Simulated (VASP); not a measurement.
# Si3Ge (P3m1) in VASP: single point with PBE

Aim: the single point of Si3Ge with PBE.

Program: VASP 6.6.1. These are calculated values, not measurements. Logs are shortened: lines on timing, memory, paths and dates and some standing lists are left out, and cuts for length are marked.

**1. The cell of the first run**

Symmetry: P3m1, No. 156, trigonal system. The conventional cell has a = 3.900 Å, b = 3.900 Å, c = 6.425 Å, α = 90.00°, β = 90.00°, γ = 120.00°. Si (site symmetry 3m) has 1 Si at 2.38 Å and 3 Ge at 2.40 Å within 3.1 Å. Within 3.1 Å of Si (site symmetry 3m) lie 3 Si at 2.38 Å and 1 Ge at 2.44 Å. Within 3.1 Å of Si (site symmetry 3m) lie 4 Si at 2.38 Å. Within 3.2 Å of Ge (site symmetry 3m) lie 4 Si at 2.40 to 2.44 Å.

**2. Single point, PBE**

INCAR reads:

```
PREC = Accurate
ENCUT = 500
EDIFF = 1E-6
ISMEAR = 0
SIGMA = 0.1
LREAL = F
LASPH = T
NELM = 120
ALGO = Normal
ISIF = 2
LWAVE = F
LCHARG = F
GGA = PE
NBANDS = 21
GGA_COMPAT = F
```

KPOINTS reads:

```
regular mesh
0
Gamma
  6 6 4
```

POSCAR reads:

```
Si3Ge
1.0
    3.8996288226      0.0000000000      0.0000000000
   -1.9498144113      3.3771776257      0.0000000000
    0.0000000000      0.0000000000      6.4245789817
Si Ge
3 1
Direct
    0.6666666667      0.3333333333      0.9325335173
    0.3333333333      0.6666666667      0.4420857073
    0.6666666667      0.3333333333      0.5624185293
    0.3333333333      0.6666666667      0.0629622462
```

Potentials or basis: VASP PAW PBE potentials, release 64 (Si, Ge_d).

Started as:

```console
$ cat potpaw_PBE.64/Si/POTCAR potpaw_PBE.64/Ge_d/POTCAR > POTCAR
$ mpirun -np 1 vasp_std > vasp.out
```

OUTCAR:

```text
PREC = Accurate
   ENCUT = 500
   EDIFF = 1E-6
   ISMEAR = 0
   LREAL = F
   LASPH = T
   NELM = 120
   ISIF = 2
   GGA = PE

 ion  position               nearest neighbor table
   1  0.667  0.333  0.933-   3 2.38   4 2.40   4 2.40   4 2.40
   2  0.333  0.667  0.442-   3 2.38   3 2.38   3 2.38   4 2.44
   3  0.667  0.333  0.562-   1 2.38   2 2.38   2 2.38   2 2.38
   4  0.333  0.667  0.063-   1 2.40   1 2.40   1 2.40   2 2.44

  LATTYP: Found a hexagonal cell.
 ALAT       =     3.8996288226
 C/A-ratio  =     1.6474847412

  Lattice vectors:

 A1 = (   3.8996288226,   0.0000000000,   0.0000000000)
 A2 = (  -1.9498144113,   3.3771776257,   0.0000000000)
 A3 = (   0.0000000000,   0.0000000000,   6.4245789817)

Analysis of symmetry for initial positions (statically):
=====================================================================
 Subroutine PRICEL returns:
 Original cell was already a primitive cell.

 Routine SETGRP: Setting up the symmetry group for a
 hexagonal supercell.

 Subroutine GETGRP returns: Found  6 space group operations
 (whereof  6 operations were pure point group operations)
 out of a pool of 24 trial point group operations.

The static configuration has the point symmetry C_3v.

Analysis of symmetry for dynamics (positions and initial velocities):
=====================================================================
 Subroutine PRICEL returns:
 Original cell was already a primitive cell.

 Routine SETGRP: Setting up the symmetry group for a
 hexagonal supercell.

 Subroutine GETGRP returns: Found  6 space group operations
 (whereof  6 operations were pure point group operations)
 out of a pool of 24 trial point group operations.

The dynamic configuration has the point symmetry C_3v.

 Subroutine INISYM returns: Found  6 space group operations
 (whereof  6 operations are pure point group operations),
 and found     1 'primitive' translations

----------------------------------------------------------------------------------------

                                     Primitive cell

  volume of cell :      84.6100

  direct lattice vectors                    reciprocal lattice vectors
     3.899628823  0.000000000  0.000000000     0.256434662  0.148052621  0.000000000
    -1.949814411  3.377177626  0.000000000     0.000000000  0.296105243  0.000000000
     0.000000000  0.000000000  6.424578982     0.000000000  0.000000000  0.155652223

  length of vectors
     3.899628823  3.899628823  6.424578982     0.296105243  0.296105243  0.155652223

  position of ions in fractional coordinates (direct lattice)
     0.666666667  0.333333333  0.932533517
     0.333333333  0.666666667  0.442085707
     0.666666667  0.333333333  0.562418529
     0.333333333  0.666666667  0.062962246

  ion indices of the primitive-cell ions
   primitive index   ion index
                 1           1
                 2           2
                 3           3
                 4           4

----------------------------------------------------------------------------------------

 KPOINTS: regular mesh

Automatic generation of k-mesh.
 Grid dimensions read from file:
 generate k-points for:    6    6    4

 Generating k-lattice:

  Cartesian coordinates                     Fractional coordinates (reciprocal lattice)
     0.042739110  0.024675437  0.000000000     0.166666667 -0.000000000  0.000000000
     0.000000000  0.049350874  0.000000000     0.000000000  0.166666667  0.000000000
     0.000000000  0.000000000  0.038913056     0.000000000  0.000000000  0.250000000

  Length of vectors
     0.049350874  0.049350874  0.038913056

  Shift w.r.t. Gamma in fractional coordinates (k-lattice)
     0.000000000  0.000000000  0.000000000

 Subroutine IBZKPT returns following result:
 ===========================================

 Found     24 irreducible k-points:

 Following reciprocal coordinates:
            Coordinates               Weight
  0.000000  0.000000  0.000000      1.000000
  0.166667  0.000000  0.000000      6.000000
  0.333333 -0.000000  0.000000      6.000000
  0.500000 -0.000000  0.000000      3.000000
  0.166667  0.166667  0.000000      6.000000
  0.333333  0.166667  0.000000     12.000000
[... 16 lines left out ...]
  0.333333  0.166667  0.500000     12.000000
  0.333333  0.333333  0.500000      2.000000
   k-points           NKPTS =     24   k-points in BZ     NKDIM =     24   number of bands    NBANDS=     21
   number of dos      NEDOS =    301   number of ions     NIONS =      4
   total plane-waves  NPLWV =  37632
   dimension x,y,z NGX =    28 NGY =   28 NGZ =   48
   dimension x,y,z NGXF=    56 NGYF=   56 NGZF=   96
   ions per type =               3   1
   NGX,Y,Z   is equivalent  to a cutoff of  11.94, 11.94, 12.42 a.u.
   NGXF,Y,Z  is equivalent  to a cutoff of  23.87, 23.87, 24.84 a.u.
 SYSTEM =  unknown system
   PREC   = accura    normal or accurate (medium, high low for compatibility)
   ISTART =      0    job   : 0-new  1-cont  2-samecut
   ICHARG =      2    charge: 1-file 2-atom 10-const
   ISPIN  =      1    spin polarized calculation?
   LNONCOLLINEAR =      F non collinear calculations
   LSORBIT =      F    spin-orbit coupling
   LASPH  =      T    aspherical Exc in radial PAW
   ENCUT  =  500.0 eV  36.75 Ry    6.06 a.u.   7.11  7.11 11.71*2*pi/ulx,y,z
   NELM   =    120;   NELMIN=  2; NELMDL= -5     # of ELM steps
   EDIFF  = 0.1E-05   stopping-criterion for ELM
   LREAL  =      F    real-space projection
   EDIFFG = 0.1E-04   stopping-criterion for IOM
   NSW    =      0    number of steps for IOM
   IBRION =     -1    ionic relax: 0-MD 1-quasi-New 2-CG
   NFREE  =      0    steps in history (QN), initial steepest desc. (CG)
   ISIF   =      2    stress and relaxation
   ISYM   =      2    0-nonsym 1-usesym 2-fastsym
   POTIM  = 0.5000    time-step for ionic-motion
   TEBEG  =    0.0;   TEEND  =   0.0 temperature during run
   PSTRESS=    0.0 pullay stress
   NELECT =      26.0000    total number of electrons
   NUPDOWN=      -1.0000    fix difference up-down
   EMIN   =  10.00;   EMAX   =-10.00  energy-range for DOS
   EFERMI =   0.00;   METHOD = LEGACY
   ISMEAR =     0;   SIGMA  =   0.10  broadening in eV -4-tet -1-fermi 0-gaus
   EFERMI_NEDOS =   21; number of points for ismear=-14 and -15
   IALGO  =     38    algorithm
   IMIX   =      4    mixing-type and parameters
     AMIX     =   0.40;   BMIX     =  1.00
     AMIX_MAG =   1.60;   BMIX_MAG =  1.00
  volume/ion in A,a.u.               =      21.15       142.74
  Fermi-wavevector in a.u.,A,eV,Ry     =   1.104736  2.087649 16.605129  1.220443
  Thomas-Fermi vector in A             =   2.241213
   LORBIT       =      0    0 simple, 1 ext, 2 COOP (PROOUT), +10 PAW based schemes
   GGA     = PE    functional components
   LHFCALC =     F    Hartree Fock is set to
   AEXX    =    0.0000 exact exchange contribution
   IVDW    =     0    specifies the selected vdW correction
   LEPSILON=     F    determine dielectric tensor
   LRPA    =     F    only Hartree local field effects (RPA)
 non-spin polarized calculation
 Gauss-broadening in eV      SIGMA  =   0.10
  energy-cutoff  :      500.00
  volume of cell :       84.61
 maximum number of plane-waves:      2172
   NGX = 15   NGY = 15   NGZ = 23

 number of electron      25.9999987 magnetization

 Free energy of the ion-electron system (eV)
  ---------------------------------------------------
  ext. energy  EPLUGINS =         0.00000000
  ---------------------------------------------------
  free energy    TOTEN  =       -20.65560560 eV

  energy without entropy =      -20.65558190  energy(sigma->0) =      -20.65559375

 E-fermi :   5.8212     XC(G=0):  -9.4525

 val. band max:        5.6160409958   @ k =   0.0000   0.0000   0.0000
 cond. band min:       6.0352701445   @ k =   0.5000  -0.0000   0.0000
 fundamental gap:      0.4192291487
 Fermi energy:         5.8212232659

 k-point     1 :       0.0000    0.0000    0.0000
  band No.  band energies     occupation
      1     -18.8102      2.00000
      2     -18.8036      2.00000
      3     -18.8036      2.00000
      4     -18.7794      2.00000
      5     -18.7794      2.00000
      6      -6.6706      2.00000
[... 13 lines left out ...]
     20       9.8053      0.00000
     21      11.8401      0.00000

 k-point     2 :       0.1667    0.0000    0.0000
  band No.  band energies     occupation
      1     -18.8092      2.00000
      2     -18.8041      2.00000
      3     -18.8023      2.00000
      4     -18.7800      2.00000
      5     -18.7786      2.00000
      6      -6.3613      2.00000
[... 13 lines left out ...]
     20      10.8001      0.00000
     21      10.9623      0.00000

 k-point     3 :       0.3333   -0.0000    0.0000
  band No.  band energies     occupation
      1     -18.8089      2.00000
      2     -18.8035      2.00000
      3     -18.8001      2.00000
      4     -18.7809      2.00000
      5     -18.7765      2.00000
      6      -5.4839      2.00000
[... 13 lines left out ...]
     20      12.3854      0.00000
     21      12.6595      0.00000
[... 457 lines left out ...]
 k-point    23 :       0.3333    0.1667    0.5000
  band No.  band energies     occupation
      1     -18.8076      2.00000
      2     -18.8033      2.00000
      3     -18.7998      2.00000
      4     -18.7805      2.00000
      5     -18.7763      2.00000
      6      -4.1871      2.00000
[... 13 lines left out ...]
     20      11.9988      0.00000
     21      12.5836      0.00000

 k-point    24 :       0.3333    0.3333    0.5000
  band No.  band energies     occupation
      1     -18.8054      2.00000
      2     -18.8038      2.00000
      3     -18.8006      2.00000
      4     -18.7786      2.00000
      5     -18.7781      2.00000
      6      -3.6269      2.00000
[... 13 lines left out ...]
     20      11.6742      0.00000
     21      12.3711      0.00000

------------------------ aborting loop because EDIFF is reached ----------------------------------------

  FORCE on cell =-STRESS in cart. coord.  units (eV):
  Direction    XX          YY          ZZ          XY          YZ          ZX
  --------------------------------------------------------------------------------------
  -------------------------------------------------------------------------------------
  Total       -0.0533991     -0.0533991      0.0152647      0.0000000      0.0000000      0.0000000
  in kB       -1.0111659     -1.0111659      0.2890532      0.0000000      0.0000000      0.0000000
  external PRESSURE =      -0.5777595 kB  Pullay stress =       0.0000000 kB

 VOLUME and BASIS-vectors are now :
 -----------------------------------------------------------------------------
  energy-cutoff  :      500.00
  volume of cell :       84.61
      direct lattice vectors                 reciprocal lattice vectors
     3.899628823  0.000000000  0.000000000     0.256434662  0.148052621  0.000000000
    -1.949814411  3.377177626  0.000000000     0.000000000  0.296105243  0.000000000
     0.000000000  0.000000000  6.424578982     0.000000000  0.000000000  0.155652223

 POSITION                                       TOTAL-FORCE (eV/Angst)
 -----------------------------------------------------------------------------------
      1.94981      1.12573      5.99114         0.000000      0.000000      0.011773
     -0.00000      2.25145      2.84021        -0.000000      0.000000     -0.016343
      1.94981      1.12573      3.61330         0.000000      0.000000      0.002870
     -0.00000      2.25145      0.40451        -0.000000     -0.000000      0.001700
 -----------------------------------------------------------------------------------
    total drift:                                0.000002     -0.000001      0.000938

  FREE ENERGIE OF THE ION-ELECTRON SYSTEM (eV)
  ---------------------------------------------------
  free  energy   TOTEN  =       -20.6556056007 eV

  energy  without entropy=      -20.6555818974  energy(sigma->0) =      -20.65559375
```

It took 30 s on 1 thread of Intel Xeon 8481C, shared host; peak memory 0.2 GiB.

Results:

```yaml
Free_energy: -20.6556 eV
Pressure: -0.1 GPa
Largest_force: 0.016 eV/Å
Band_gap_on_the_k_mesh: 0.42 eV (least direct gap 0.60 eV)
```

Forces in eV/Å, atoms in the order of the input:
```
Si   0.000  0.000  0.012
Si   0.000  0.000 -0.016
Si   0.000  0.000  0.003
Ge   0.000  0.000  0.002
```

Levels at points of the mesh, in eV from the valence-band top:
```csv
k point,band 11,band 12,band 13,band 14,band 15,band 16
"(0.00, 0.00, 0.00)",-0.34,0.00,0.00,0.60,1.98,1.98
"(0.50, 0.00, 0.00)",-3.08,-2.92,-1.46,0.42,2.16,3.16
"(0.00, 0.00, 0.50)",-1.15,-0.77,-0.77,1.37,1.50,2.77
"(0.50, 0.00, 0.50)",-2.56,-2.37,-2.31,0.62,0.91,1.64
```
